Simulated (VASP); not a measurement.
CrSeS: single point with LDA

The system is CrSeS, a slab with vacuum.

```
Cr S Se
1.0
     3.12455    0.00000    0.00000
    -1.56227    2.70594    0.00000
     0.00000    0.00000   30.25767
Cr S Se
1 1 1
Direct
  0.33333 0.66667 0.29941
  0.66667 0.33333 0.34617
  0.66667 0.33333 0.24676
```

```json
{
  "Program": "VASP 6.6.1",
  "Task": "single point",
  "Functional": "LDA",
  "Potentials or basis": "VASP PAW LDA potentials, release 64 (Cr_pv, S, Se)",
  "Cutoff": "400 eV",
  "k mesh": "12 × 12 × 1",
  "Occupations": "gaussian, width 0.01 eV",
  "Spin": "no spin polarisation"
}
```

- Largest force: 0.412 eV/Å
- Band gap on the k mesh: 0.78 eV (least direct gap 0.85 eV)

Forces in eV/Å, atoms in the order of the input:
```
Cr   0.000  0.000  0.067
S    0.000  0.000 -0.412
Se   0.000  0.000  0.345
```

Levels at points of the mesh, in eV from the valence-band top:
```
           k point  band 8  band 9  band 10  band 11  band 12  band 13  band 14  band 15  band 16  band 17
(0.00, 0.00, 0.00)   -2.02   -1.91    -0.99    -0.99     0.00     2.73     2.73     3.13     3.13     4.81
(0.50, 0.00, 0.00)   -3.72   -2.53    -1.58    -0.80    -0.67     1.06     1.32     3.02     3.30     5.13
```

Wall time 69 s on 1 thread of Intel(R) Xeon(R) 6975P-C (Granite Rapids), with other jobs on the host, peak memory 0.25 GiB.

Spin polarisation is off, so any magnetic state and its effect on volume and gap are missing.
